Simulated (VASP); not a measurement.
# BaHfRe3B (P-6m2) in VASP: single point with PBE

Aim: the single point of BaHfRe3B with PBE.

Program: VASP 6.6.1. These are calculated values, not measurements. Logs are shortened: lines on timing, memory, paths and dates and some standing lists are left out, and cuts for length are marked.

## Step 1: The cell of the first run

The structure is hexagonal, space group P-6m2 (No. 187). Conventional cell: a = 5.442 Å, b = 5.442 Å, c = 4.424 Å, α = 90.00°, β = 90.00°, γ = 120.00°. Within 4.1 Å of Ba (site symmetry -6m2) lie 3 Hf at 3.14 Å and 3 B at 3.14 Å and 12 Re at 3.51 Å. Hf (site symmetry -6m2) has 6 Re at 2.77 Å and 3 Ba at 3.14 Å and 3 B at 3.14 Å within 3.7 Å. Within 3.6 Å of Re (site symmetry mm2) lie 4 Re at 2.54 to 2.90 Å and 2 B at 2.66 Å and 2 Hf at 2.77 Å and 4 Ba at 3.51 Å. Within 3.5 Å of B (site symmetry -6m2) lie 6 Re at 2.66 Å and 3 Ba at 3.14 Å and 3 Hf at 3.14 Å.

The cell was generated, and may not be a known phase.

## Step 2: Single point, PBE

The input, INCAR:

```
SYSTEM = BaHfRe3B
PREC     = Accurate       ! precision mode
ENCUT    = 600            ! plane-wave cutoff, eV
EDIFF    = 1E-6           ! SCF threshold, eV
ISMEAR   = 0              ! smearing method
SIGMA    = 0.2            ! smearing width, eV
LREAL    = .FALSE.        ! projectors in reciprocal space
LASPH    = .TRUE.         ! aspherical terms in the spheres
NELM     = 120            ! most SCF steps
ALGO     = Normal         ! electronic algorithm
ISIF     = 2              ! what is computed and relaxed
LWAVE    = .FALSE.        ! write WAVECAR
LCHARG   = .TRUE.         ! write CHGCAR
GGA      = PE             ! functional
LELF     = .TRUE.         ! ELF
LVHAR    = .TRUE.       
NBANDS   = 31             ! bands
GGA_COMPAT= .FALSE.
```

The input, KPOINTS:

```
regular mesh
0
G
  3 3 4
  0 0 0
```

The input, POSCAR:

```
BaHfRe3B
1.0
    5.4418620876      0.0000000000      0.0000000000
   -2.7209310438      4.7127908118      0.0000000000
    0.0000000000      0.0000000000      4.4239340159
Ba Hf Re B
1 1 3 1
Direct
    0.0000000000      0.0000000000      0.0000000000
    0.3333333333      0.6666666667      0.0000000000
    0.5108221632      0.0216443264      0.5000000000
    0.9783556736      0.4891778368      0.5000000000
    0.5108221632      0.4891778368      0.5000000000
    0.6666666667      0.3333333333      0.0000000000
```

Potentials or basis: VASP PAW PBE potentials, release 64 (Ba_sv, Hf_pv, Re, B).

Run with:

```bash
cat potpaw_PBE.64/Ba_sv/POTCAR potpaw_PBE.64/Hf_pv/POTCAR potpaw_PBE.64/Re/POTCAR potpaw_PBE.64/B/POTCAR > POTCAR
mpirun -np 1 vasp_std > vasp.out
```

OUTCAR:

```text
SYSTEM = BaHfRe3B
   PREC = Accurate
   ENCUT = 600
   EDIFF = 1E-6
   ISMEAR = 0
   LREAL = .FALSE.
   LASPH = .TRUE.
   NELM = 120
   ISIF = 2
   GGA = PE

 ion  position               nearest neighbor table
   1  0.000  0.000  0.000-   2 3.14   6 3.14   6 3.14   2 3.14   6 3.14   2 3.14   3 3.51   3 3.51
                             3 3.51   3 3.51   5 3.51   5 3.51   4 3.51   4 3.51   4 3.51   4 3.51
   2  0.333  0.667  0.000-   4 2.77   4 2.77   3 2.77   3 2.77   5 2.77   5 2.77   1 3.14   1 3.14
                             1 3.14
   3  0.511  0.022  0.500-   4 2.54   5 2.54   6 2.66   6 2.66   2 2.77   2 2.77   5 2.90   4 2.90
                             1 3.51   1 3.51   1 3.51   1 3.51
   4  0.978  0.489  0.500-   5 2.54   3 2.54   6 2.66   6 2.66   2 2.77   2 2.77   5 2.90   3 2.90
                             1 3.51   1 3.51   1 3.51   1 3.51
   5  0.511  0.489  0.500-   4 2.54   3 2.54   6 2.66   6 2.66   2 2.77   2 2.77   4 2.90   3 2.90
                             1 3.51   1 3.51   1 3.51   1 3.51
   6  0.667  0.333  0.000-   4 2.66   4 2.66   3 2.66   3 2.66   5 2.66   5 2.66   1 3.14   1 3.14
                             1 3.14

  LATTYP: Found a hexagonal cell.
 ALAT       =     5.4418620876
 C/A-ratio  =     0.8129448973

  Lattice vectors:

 A1 = (   5.4418620876,   0.0000000000,   0.0000000000)
 A2 = (  -2.7209310438,   4.7127908118,   0.0000000000)
 A3 = (   0.0000000000,   0.0000000000,   4.4239340159)

Analysis of symmetry for initial positions (statically):
=====================================================================
 Subroutine PRICEL returns:
 Original cell was already a primitive cell.

 Routine SETGRP: Setting up the symmetry group for a
 hexagonal supercell.

 Subroutine GETGRP returns: Found 12 space group operations
 (whereof 12 operations were pure point group operations)
 out of a pool of 24 trial point group operations.

The static configuration has the point symmetry D_3h.

Analysis of symmetry for dynamics (positions and initial velocities):
=====================================================================
 Subroutine PRICEL returns:
 Original cell was already a primitive cell.

 Routine SETGRP: Setting up the symmetry group for a
 hexagonal supercell.

 Subroutine GETGRP returns: Found 12 space group operations
 (whereof 12 operations were pure point group operations)
 out of a pool of 24 trial point group operations.

The dynamic configuration has the point symmetry D_3h.

 Subroutine INISYM returns: Found 12 space group operations
 (whereof 12 operations are pure point group operations),
 and found     1 'primitive' translations

----------------------------------------------------------------------------------------

                                     Primitive cell

  volume of cell :     113.4578

  direct lattice vectors                    reciprocal lattice vectors
     5.441862088  0.000000000  0.000000000     0.183760629  0.106094249  0.000000000
    -2.720931044  4.712790812  0.000000000     0.000000000  0.212188497  0.000000000
     0.000000000  0.000000000  4.423934016     0.000000000  0.000000000  0.226043154

  length of vectors
     5.441862088  5.441862088  4.423934016     0.212188497  0.212188497  0.226043154

  position of ions in fractional coordinates (direct lattice)
     0.000000000  0.000000000  0.000000000
     0.333333333  0.666666667  0.000000000
     0.510822163  0.021644326  0.500000000
     0.978355674  0.489177837  0.500000000
     0.510822163  0.489177837  0.500000000
     0.666666667  0.333333333  0.000000000

  ion indices of the primitive-cell ions
   primitive index   ion index
                 1           1
                 2           2
                 3           3
                 4           4
                 5           5
                 6           6

----------------------------------------------------------------------------------------

 KPOINTS: regular mesh

Automatic generation of k-mesh.
 Grid dimensions read from file:
 generate k-points for:    3    3    4

 Generating k-lattice:

  Cartesian coordinates                     Fractional coordinates (reciprocal lattice)
     0.061253543  0.035364750  0.000000000     0.333333333  0.000000000  0.000000000
     0.000000000  0.070729499  0.000000000     0.000000000  0.333333333  0.000000000
     0.000000000  0.000000000  0.056510789     0.000000000  0.000000000  0.250000000

  Length of vectors
     0.070729499  0.070729499  0.056510789

  Shift w.r.t. Gamma in fractional coordinates (k-lattice)
     0.000000000  0.000000000  0.000000000

 Subroutine IBZKPT returns following result:
 ===========================================

 Found      9 irreducible k-points:

 Following reciprocal coordinates:
            Coordinates               Weight
  0.000000  0.000000  0.000000      1.000000
  0.333333 -0.000000  0.000000      6.000000
  0.333333  0.333333  0.000000      2.000000
  0.000000  0.000000  0.250000      2.000000
  0.333333 -0.000000  0.250000     12.000000
  0.333333  0.333333  0.250000      4.000000
  0.000000  0.000000  0.500000      1.000000
  0.333333 -0.000000  0.500000      6.000000
  0.333333  0.333333  0.500000      2.000000
   k-points           NKPTS =      9   k-points in BZ     NKDIM =      9   number of bands    NBANDS=     31
   number of dos      NEDOS =    301   number of ions     NIONS =      6
   total plane-waves  NPLWV =  82944
   dimension x,y,z NGX =    48 NGY =   48 NGZ =   36
   dimension x,y,z NGXF=    96 NGYF=   96 NGZF=   72
   ions per type =               1   1   3   1
   NGX,Y,Z   is equivalent  to a cutoff of  14.66, 14.66, 13.53 a.u.
   NGXF,Y,Z  is equivalent  to a cutoff of  29.33, 29.33, 27.06 a.u.
 SYSTEM =  BaHfRe3B
   PREC   = accura    normal or accurate (medium, high low for compatibility)
   ISTART =      0    job   : 0-new  1-cont  2-samecut
   ICHARG =      2    charge: 1-file 2-atom 10-const
   ISPIN  =      1    spin polarized calculation?
   LNONCOLLINEAR =      F non collinear calculations
   LSORBIT =      F    spin-orbit coupling
   LASPH  =      T    aspherical Exc in radial PAW
   ENCUT  =  600.0 eV  44.10 Ry    6.64 a.u.  10.87 10.87  8.84*2*pi/ulx,y,z
   NELM   =    120;   NELMIN=  2; NELMDL= -5     # of ELM steps
   EDIFF  = 0.1E-05   stopping-criterion for ELM
   LREAL  =      F    real-space projection
   EDIFFG = 0.1E-04   stopping-criterion for IOM
   NSW    =      0    number of steps for IOM
   IBRION =     -1    ionic relax: 0-MD 1-quasi-New 2-CG
   NFREE  =      0    steps in history (QN), initial steepest desc. (CG)
   ISIF   =      2    stress and relaxation
   ISYM   =      2    0-nonsym 1-usesym 2-fastsym
   POTIM  = 0.5000    time-step for ionic-motion
   TEBEG  =    0.0;   TEEND  =   0.0 temperature during run
   PSTRESS=    0.0 pullay stress
   NELECT =      44.0000    total number of electrons
   NUPDOWN=      -1.0000    fix difference up-down
   EMIN   =  10.00;   EMAX   =-10.00  energy-range for DOS
   EFERMI =   0.00;   METHOD = LEGACY
   ISMEAR =     0;   SIGMA  =   0.20  broadening in eV -4-tet -1-fermi 0-gaus
   EFERMI_NEDOS =   21; number of points for ismear=-14 and -15
   IALGO  =     38    algorithm
   IMIX   =      4    mixing-type and parameters
     AMIX     =   0.40;   BMIX     =  1.00
     AMIX_MAG =   1.60;   BMIX_MAG =  1.00
  volume/ion in A,a.u.               =      18.91       127.61
  Fermi-wavevector in a.u.,A,eV,Ry     =   1.193844  2.256038 19.391890  1.425264
  Thomas-Fermi vector in A             =   2.329849
   LORBIT       =      0    0 simple, 1 ext, 2 COOP (PROOUT), +10 PAW based schemes
   GGA     = PE    functional components
   LHFCALC =     F    Hartree Fock is set to
   AEXX    =    0.0000 exact exchange contribution
   IVDW    =     0    specifies the selected vdW correction
   LEPSILON=     F    determine dielectric tensor
   LRPA    =     F    only Hartree local field effects (RPA)
 non-spin polarized calculation
 Gauss-broadening in eV      SIGMA  =   0.20
  energy-cutoff  :      600.00
  volume of cell :      113.46
 maximum number of plane-waves:      3798
 NGX is ok and might be reduce to    48

 number of electron      44.0000003 magnetization

 Free energy of the ion-electron system (eV)
  ---------------------------------------------------
  ext. energy  EPLUGINS =         0.00000000
  ---------------------------------------------------
  free energy    TOTEN  =       -51.16487887 eV

  energy without entropy =      -50.98908067  energy(sigma->0) =      -51.07697977

 E-fermi :   5.0120     XC(G=0): -11.6212

 val. band max:        4.9901793250   @ k =   0.3333  -0.0000   0.5000
 cond. band min:       5.0212174626   @ k =   0.3333   0.3333   0.2500
 fundamental gap:      0.0310381376
 Fermi energy:         5.0120109605

 k-point     1 :       0.0000    0.0000    0.0000
  band No.  band energies     occupation
      1     -25.2269      2.00000
      2     -25.2269      2.00000
      3     -24.8748      2.00000
      4     -21.5134      2.00000
      5      -7.1789      2.00000
      6      -7.1789      2.00000
[... 23 lines left out ...]
     30       8.7600      0.00000
     31       8.7849      0.00000

 k-point     2 :       0.3333   -0.0000    0.0000
  band No.  band energies     occupation
      1     -25.2372      2.00000
      2     -25.2275      2.00000
      3     -24.8745      2.00000
      4     -21.4897      2.00000
      5      -7.4149      2.00000
      6      -7.1842      2.00000
[... 23 lines left out ...]
     30       8.6944      0.00000
     31       9.4130      0.00000

 k-point     3 :       0.3333    0.3333    0.0000
  band No.  band energies     occupation
      1     -25.2412      2.00000
      2     -25.2290      2.00000
      3     -24.8743      2.00000
      4     -21.4779      2.00000
      5      -7.3783      2.00000
      6      -7.3258      2.00000
[... 193 lines left out ...]
     30       8.5143      0.00000
     31       9.0500      0.00000

 k-point     9 :       0.3333    0.3333    0.5000
  band No.  band energies     occupation
      1     -25.2351      2.00000
      2     -25.2227      2.00000
      3     -24.8858      2.00000
      4     -21.4620      2.00000
      5      -7.2712      2.00000
      6      -7.2074      2.00000
[... 23 lines left out ...]
     30       8.2037      0.00000
     31       8.6749      0.00000

------------------------ aborting loop because EDIFF is reached ----------------------------------------

  FORCE on cell =-STRESS in cart. coord.  units (eV):
  Direction    XX          YY          ZZ          XY          YZ          ZX
  --------------------------------------------------------------------------------------
  -------------------------------------------------------------------------------------
  Total        0.2486672      0.2486672      0.3892938      0.0000000      0.0000000      0.0000000
  in kB        3.5115173      3.5115173      5.4973538      0.0000000      0.0000000      0.0000000
  external PRESSURE =       4.1734628 kB  Pullay stress =       0.0000000 kB

 VOLUME and BASIS-vectors are now :
 -----------------------------------------------------------------------------
  energy-cutoff  :      600.00
  volume of cell :      113.46
      direct lattice vectors                 reciprocal lattice vectors
     5.441862088  0.000000000  0.000000000     0.183760629  0.106094249  0.000000000
    -2.720931044  4.712790812  0.000000000     0.000000000  0.212188497  0.000000000
     0.000000000  0.000000000  4.423934016     0.000000000  0.000000000  0.226043154

 POSITION                                       TOTAL-FORCE (eV/Angst)
 -----------------------------------------------------------------------------------
      0.00000      0.00000      0.00000        -0.000000     -0.000000      0.000000
     -0.00000      3.14186      0.00000        -0.000000     -0.000000      0.000000
      2.72093      0.10201      2.21197        -0.000000      0.034831     -0.000000
      3.99306      2.30539      2.21197        -0.030164     -0.017415      0.000000
      1.44880      2.30539      2.21197         0.030164     -0.017415      0.000000
      2.72093      1.57093      0.00000        -0.000000     -0.000000      0.000000
 -----------------------------------------------------------------------------------
    total drift:                                0.000000     -0.000000     -0.000000

  FREE ENERGIE OF THE ION-ELECTRON SYSTEM (eV)
  ---------------------------------------------------
  free  energy   TOTEN  =       -51.1648788663 eV

  energy  without entropy=      -50.9890806673  energy(sigma->0) =      -51.07697977
```

Wall time 49 s (1 thread of Intel Xeon (Emerald Rapids), shared host); peak memory 0.3 GiB.

What came out:

- Free energy: -51.1649 eV
- Pressure: 0.4 GPa
- Largest force: 0.035 eV/Å
- Band gap on the k mesh: zero (bands 22 and 23 overlap by 1.58 eV)

Forces in eV/Å, atoms in the order of the input:
```
Ba   0.000  0.000  0.000
Hf   0.000  0.000  0.000
Re   0.000  0.035  0.000
Re  -0.030 -0.017  0.000
Re   0.030 -0.017  0.000
B    0.000  0.000  0.000
```

Caveat: the k points lie up to 0.44 Å⁻¹ apart, too coarse for converged energies and pressures of a metal; spin-orbit coupling is left out, which moves the levels of the heavy elements.

The gap in the log of VASP goes by the Fermi energy; the results here count the filled bands.